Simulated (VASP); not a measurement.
# TlBr (Pm-3m) in VASP: further runs

The runs below take TlBr through single point, with PBE.

Everything below comes from runs of VASP 6.6.1. Logs are shortened: lines on timing, memory, paths and dates and some standing lists are left out, and cuts for length are marked.

### 1 The cell of the first run

Symmetry: Pm-3m, No. 221, cubic system. The conventional cell has a = 3.955 Å, b = 3.955 Å, c = 3.955 Å, α = 90.00°, β = 90.00°, γ = 90.00°. Within 4.5 Å of Tl (site symmetry m-3m) lie 8 Br at 3.43 Å and 6 Tl at 3.96 Å. Br (site symmetry m-3m) has 8 Tl at 3.43 Å and 6 Br at 3.96 Å within 4.5 Å.

### 2 Single point, PBE (strained)

INCAR

```
SYSTEM = TlBr
PREC = Accurate
ENCUT = 500
EDIFF = 1E-6
ISMEAR = 0
SIGMA = 0.02
LREAL = .FALSE.
LASPH = .TRUE.
NELM = 120
ALGO = Normal
ISIF = 2
LWAVE = .FALSE.
LCHARG = .FALSE.
GGA = PE
NBANDS = 17
GGA_COMPAT = .FALSE.
```

KPOINTS

```
regular mesh
0
G
  8 8 8
  0 0 0
```

POSCAR

```
TlBr
1.0
    3.9554698000      0.0000000000      0.0000000000
    0.0000000000      3.9554698000      0.0000000000
    0.0000000000      0.0000000000      3.9554698000
Tl Br
1 1
Direct
    0.0000000000      0.0000000000      0.0000000000
    0.5000000000      0.5000000000      0.5000000000
```

Potentials or basis: VASP PAW PBE potentials, release 64 (Tl_d, Br).

Launch:

```
$ cat potpaw_PBE.64/Tl_d/POTCAR potpaw_PBE.64/Br/POTCAR > POTCAR
$ mpirun -np 1 vasp_std > vasp.out
```

OUTCAR:

```text
SYSTEM = TlBr
   PREC = Accurate
   ENCUT = 500
   EDIFF = 1E-6
   ISMEAR = 0
   LREAL = .FALSE.
   LASPH = .TRUE.
   NELM = 120
   ISIF = 2
   GGA = PE

 ion  position               nearest neighbor table
   1  0.000  0.000  0.000-   2 3.43   2 3.43   2 3.43   2 3.43   2 3.43   2 3.43   2 3.43   2 3.43

   2  0.500  0.500  0.500-   1 3.43   1 3.43   1 3.43   1 3.43   1 3.43   1 3.43   1 3.43   1 3.43

  LATTYP: Found a simple cubic cell.
 ALAT       =     3.9554698000

  Lattice vectors:

 A1 = (   3.9554698000,   0.0000000000,   0.0000000000)
 A2 = (   0.0000000000,   3.9554698000,   0.0000000000)
 A3 = (   0.0000000000,   0.0000000000,   3.9554698000)

Analysis of symmetry for initial positions (statically):
=====================================================================
 Subroutine PRICEL returns:
 Original cell was already a primitive cell.

 Routine SETGRP: Setting up the symmetry group for a
 simple cubic supercell.

 Subroutine GETGRP returns: Found 48 space group operations
 (whereof 48 operations were pure point group operations)
 out of a pool of 48 trial point group operations.

The static configuration has the point symmetry O_h .

Analysis of symmetry for dynamics (positions and initial velocities):
=====================================================================
 Subroutine PRICEL returns:
 Original cell was already a primitive cell.

 Routine SETGRP: Setting up the symmetry group for a
 simple cubic supercell.

 Subroutine GETGRP returns: Found 48 space group operations
 (whereof 48 operations were pure point group operations)
 out of a pool of 48 trial point group operations.

The dynamic configuration has the point symmetry O_h .

 Subroutine INISYM returns: Found 48 space group operations
 (whereof 48 operations are pure point group operations),
 and found     1 'primitive' translations

----------------------------------------------------------------------------------------

                                     Primitive cell

  volume of cell :      61.8863

  direct lattice vectors                    reciprocal lattice vectors
     3.955469800  0.000000000  0.000000000     0.252814470  0.000000000  0.000000000
     0.000000000  3.955469800  0.000000000     0.000000000  0.252814470  0.000000000
     0.000000000  0.000000000  3.955469800     0.000000000  0.000000000  0.252814470

  length of vectors
     3.955469800  3.955469800  3.955469800     0.252814470  0.252814470  0.252814470

  position of ions in fractional coordinates (direct lattice)
     0.000000000  0.000000000  0.000000000
     0.500000000  0.500000000  0.500000000

  ion indices of the primitive-cell ions
   primitive index   ion index
                 1           1
                 2           2

----------------------------------------------------------------------------------------

 KPOINTS: regular mesh

Automatic generation of k-mesh.
 Grid dimensions read from file:
 generate k-points for:    8    8    8

 Generating k-lattice:

  Cartesian coordinates                     Fractional coordinates (reciprocal lattice)
     0.031601809  0.000000000  0.000000000     0.125000000  0.000000000  0.000000000
     0.000000000  0.031601809  0.000000000     0.000000000  0.125000000  0.000000000
     0.000000000  0.000000000  0.031601809     0.000000000  0.000000000  0.125000000

  Length of vectors
     0.031601809  0.031601809  0.031601809

  Shift w.r.t. Gamma in fractional coordinates (k-lattice)
     0.000000000  0.000000000  0.000000000

 Subroutine IBZKPT returns following result:
 ===========================================

 Found     35 irreducible k-points:

 Following reciprocal coordinates:
            Coordinates               Weight
  0.000000  0.000000  0.000000      1.000000
  0.125000  0.000000  0.000000      6.000000
  0.250000  0.000000  0.000000      6.000000
  0.375000  0.000000  0.000000      6.000000
  0.500000  0.000000  0.000000      3.000000
  0.125000  0.125000  0.000000     12.000000
[... 16 lines left out ...]
  0.375000  0.375000  0.125000     24.000000
  0.500000  0.375000  0.125000     24.000000
 [... further k-points ...]
   k-points           NKPTS =     35   k-points in BZ     NKDIM =     35   number of bands    NBANDS=     17
   number of dos      NEDOS =    301   number of ions     NIONS =      2
   total plane-waves  NPLWV =  27000
   dimension x,y,z NGX =    30 NGY =   30 NGZ =   30
   dimension x,y,z NGXF=    60 NGYF=   60 NGZF=   60
   ions per type =               1   1
   NGX,Y,Z   is equivalent  to a cutoff of  12.61, 12.61, 12.61 a.u.
   NGXF,Y,Z  is equivalent  to a cutoff of  25.22, 25.22, 25.22 a.u.
 SYSTEM =  TlBr
   PREC   = accura    normal or accurate (medium, high low for compatibility)
   ISTART =      0    job   : 0-new  1-cont  2-samecut
   ICHARG =      2    charge: 1-file 2-atom 10-const
   ISPIN  =      1    spin polarized calculation?
   LNONCOLLINEAR =      F non collinear calculations
   LSORBIT =      F    spin-orbit coupling
   LASPH  =      T    aspherical Exc in radial PAW
   ENCUT  =  500.0 eV  36.75 Ry    6.06 a.u.   7.21  7.21  7.21*2*pi/ulx,y,z
   NELM   =    120;   NELMIN=  2; NELMDL= -5     # of ELM steps
   EDIFF  = 0.1E-05   stopping-criterion for ELM
   LREAL  =      F    real-space projection
   EDIFFG = 0.1E-04   stopping-criterion for IOM
   NSW    =      0    number of steps for IOM
   IBRION =     -1    ionic relax: 0-MD 1-quasi-New 2-CG
   NFREE  =      0    steps in history (QN), initial steepest desc. (CG)
   ISIF   =      2    stress and relaxation
   ISYM   =      2    0-nonsym 1-usesym 2-fastsym
   POTIM  = 0.5000    time-step for ionic-motion
   TEBEG  =    0.0;   TEEND  =   0.0 temperature during run
   PSTRESS=    0.0 pullay stress
   NELECT =      20.0000    total number of electrons
   NUPDOWN=      -1.0000    fix difference up-down
   EMIN   =  10.00;   EMAX   =-10.00  energy-range for DOS
   EFERMI =   0.00;   METHOD = LEGACY
   ISMEAR =     0;   SIGMA  =   0.02  broadening in eV -4-tet -1-fermi 0-gaus
   EFERMI_NEDOS =   21; number of points for ismear=-14 and -15
   IALGO  =     38    algorithm
   IMIX   =      4    mixing-type and parameters
     AMIX     =   0.40;   BMIX     =  1.00
     AMIX_MAG =   1.60;   BMIX_MAG =  1.00
  volume/ion in A,a.u.               =      30.94       208.81
  Fermi-wavevector in a.u.,A,eV,Ry     =   1.123449  2.123011 17.172430  1.262138
  Thomas-Fermi vector in A             =   2.260115
   LORBIT       =      0    0 simple, 1 ext, 2 COOP (PROOUT), +10 PAW based schemes
   GGA     = PE    functional components
   LHFCALC =     F    Hartree Fock is set to
   AEXX    =    0.0000 exact exchange contribution
   IVDW    =     0    specifies the selected vdW correction
   LEPSILON=     F    determine dielectric tensor
   LRPA    =     F    only Hartree local field effects (RPA)
 non-spin polarized calculation
 Gauss-broadening in eV      SIGMA  =   0.02
  energy-cutoff  :      500.00
  volume of cell :       61.89
 maximum number of plane-waves:      1596
 NGX is ok and might be reduce to    30

 number of electron      20.0000002 magnetization

 Free energy of the ion-electron system (eV)
  ---------------------------------------------------
  ext. energy  EPLUGINS =         0.00000000
  ---------------------------------------------------
  free energy    TOTEN  =        -5.52197170 eV

  energy without entropy =       -5.52197170  energy(sigma->0) =       -5.52197170

 E-fermi :   2.7270     XC(G=0):  -9.0580

 val. band max:        2.5863470966   @ k =   0.5000   0.0000   0.0000
 cond. band min:       4.3973778027   @ k =   0.5000   0.0000   0.0000
 fundamental gap:      1.8110307061
 Fermi energy:         2.7269914777

 k-point     1 :       0.0000    0.0000    0.0000
  band No.  band energies     occupation
      1     -11.2630      2.00000
      2      -7.5590      2.00000
      3      -7.5590      2.00000
      4      -7.3726      2.00000
      5      -7.3726      2.00000
      6      -7.3726      2.00000
[... 9 lines left out ...]
     16      13.9147      0.00000
     17      16.0518      0.00000

 k-point     2 :       0.1250    0.0000    0.0000
  band No.  band energies     occupation
      1     -11.2282      2.00000
      2      -7.5574      2.00000
      3      -7.5386      2.00000
      4      -7.3822      2.00000
      5      -7.3822      2.00000
      6      -7.3718      2.00000
[... 9 lines left out ...]
     16      14.8014      0.00000
     17      15.7940      0.00000

 k-point     3 :       0.2500    0.0000    0.0000
  band No.  band energies     occupation
      1     -11.1415      2.00000
      2      -7.5535      2.00000
      3      -7.4905      2.00000
      4      -7.4052      2.00000
      5      -7.4052      2.00000
      6      -7.3697      2.00000
[... 9 lines left out ...]
     16      14.6803      0.00000
     17      15.8500      0.00000

 k-point     4 :       0.3750    0.0000    0.0000
  band No.  band energies     occupation
      1     -11.0504      2.00000
      2      -7.5495      2.00000
      3      -7.4444      2.00000
      4      -7.4280      2.00000
      5      -7.4280      2.00000
      6      -7.3676      2.00000
[... 9 lines left out ...]
     16      14.1849      0.00000
     17      16.1077      0.00000
[... 343 lines left out ...]
      1     -10.9301      2.00000
      2      -7.4835      2.00000
      3      -7.4522      2.00000
      4      -7.4053      2.00000
      5      -7.3958      2.00000
      6      -7.3761      2.00000
[... 9 lines left out ...]
     16      13.4835      0.00000
     17      15.7401      0.00000

 k-point    23 :       0.3750    0.3750    0.1250
  band No.  band energies     occupation
      1     -10.9060      2.00000
      2      -7.4689      2.00000
      3      -7.4392      2.00000
      4      -7.4263      2.00000
      5      -7.3896      2.00000
      6      -7.3552      2.00000
[... 9 lines left out ...]
     16      13.5243      0.00000
     17      14.9867      0.00000

 k-point    24 :       0.5000    0.3750    0.1250
  band No.  band energies     occupation
      1     -10.8840      2.00000
      2      -7.4635      2.00000
      3      -7.4425      2.00000
      4      -7.4252      2.00000
      5      -7.3916      2.00000
      6      -7.3358      2.00000
[... 9 lines left out ...]
     16      13.5083      0.00000
     17      15.3113      0.00000

 [... further k-points ...]

------------------------ aborting loop because EDIFF is reached ----------------------------------------

  FORCE on cell =-STRESS in cart. coord.  units (eV):
  Direction    XX          YY          ZZ          XY          YZ          ZX
  --------------------------------------------------------------------------------------
  -------------------------------------------------------------------------------------
  Total        0.6555308      0.6555308      0.6555308      0.0000000      0.0000000     -0.0000000
  in kB       16.9710807     16.9710807     16.9710807      0.0000000      0.0000000     -0.0000000
  external PRESSURE =      16.9710807 kB  Pullay stress =       0.0000000 kB

 VOLUME and BASIS-vectors are now :
 -----------------------------------------------------------------------------
  energy-cutoff  :      500.00
  volume of cell :       61.89
      direct lattice vectors                 reciprocal lattice vectors
     3.955469800  0.000000000  0.000000000     0.252814470  0.000000000  0.000000000
     0.000000000  3.955469800  0.000000000     0.000000000  0.252814470  0.000000000
     0.000000000  0.000000000  3.955469800     0.000000000  0.000000000  0.252814470

 POSITION                                       TOTAL-FORCE (eV/Angst)
 -----------------------------------------------------------------------------------
      0.00000      0.00000      0.00000         0.000000      0.000000      0.000000
      1.97773      1.97773      1.97773         0.000000      0.000000      0.000000
 -----------------------------------------------------------------------------------
    total drift:                                0.000000     -0.000000     -0.000000

  FREE ENERGIE OF THE ION-ELECTRON SYSTEM (eV)
  ---------------------------------------------------
  free  energy   TOTEN  =        -5.5219717035 eV

  energy  without entropy=       -5.5219717035  energy(sigma->0) =       -5.52197170
```

Wall time 36 s (1 thread of Intel Xeon 8259CL, shared host); peak memory 0.19 GiB.

Results:

* Free energy: -5.5220 eV
* Pressure: 1.7 GPa
* Band gap on the k mesh: 1.81 eV

Caveat: the cell differs from its parent crystal (strained); spin-orbit coupling is left out, which moves the levels of the heavy elements. A k mesh can miss the band edges.

### 3 Single point, PBE (strained)

INCAR

```
SYSTEM = TlBr
ALGO = Normal
EDIFF = 1E-6
ENCUT = 500
GGA = PE
GGA_COMPAT = .FALSE.
ISIF = 2
ISMEAR = 0
LASPH = .TRUE.
LCHARG = .TRUE.
LELF = .TRUE.
LREAL = .FALSE.
LVHAR = .TRUE.
LWAVE = .FALSE.
NBANDS = 17
NELM = 120
PREC = Accurate
SIGMA = 0.02
```

KPOINTS

```
k-points
0
G
  8 8 8
  0 0 0
```

POSCAR

```
TlBr
1.0
    3.9652757000      0.0000000000      0.0000000000
    0.0000000000      3.9652757000      0.0000000000
    0.0000000000      0.0000000000      3.9652757000
Tl Br
1 1
Direct
    0.0000000000      0.0000000000      0.0000000000
    0.5000000000      0.5000000000      0.5000000000
```

Potentials or basis: VASP PAW PBE potentials, release 64 (Tl_d, Br).

Launch:

```
$ cat potpaw_PBE.64/Tl_d/POTCAR potpaw_PBE.64/Br/POTCAR > POTCAR
$ mpirun -np 1 vasp_std > vasp.out
```

It took 38 s on 1 thread of Intel Xeon 8259CL, shared host; peak memory 0.19 GiB.

It converged, with:

* Free energy: -5.5267 eV
* Pressure: 1.5 GPa
* Band gap on the k mesh: 1.83 eV

Levels at points of the mesh, in eV from the valence-band top:
```
           k point  band 8  band 9  band 10  band 11  band 12  band 13
(0.00, 0.00, 0.00)   -1.35   -1.35    -1.35     6.98     6.98     7.27
(0.50, 0.00, 0.00)   -0.84   -0.84     0.00     1.83     5.76     5.76
(0.50, 0.50, 0.00)   -3.01   -3.01    -0.76     4.88     4.88     7.42
(0.50, 0.50, 0.50)   -1.98   -1.98    -1.98     2.10     2.10     2.10
```

Caveat: the cell differs from its parent crystal (strained); spin-orbit coupling is left out, which moves the levels of the heavy elements.
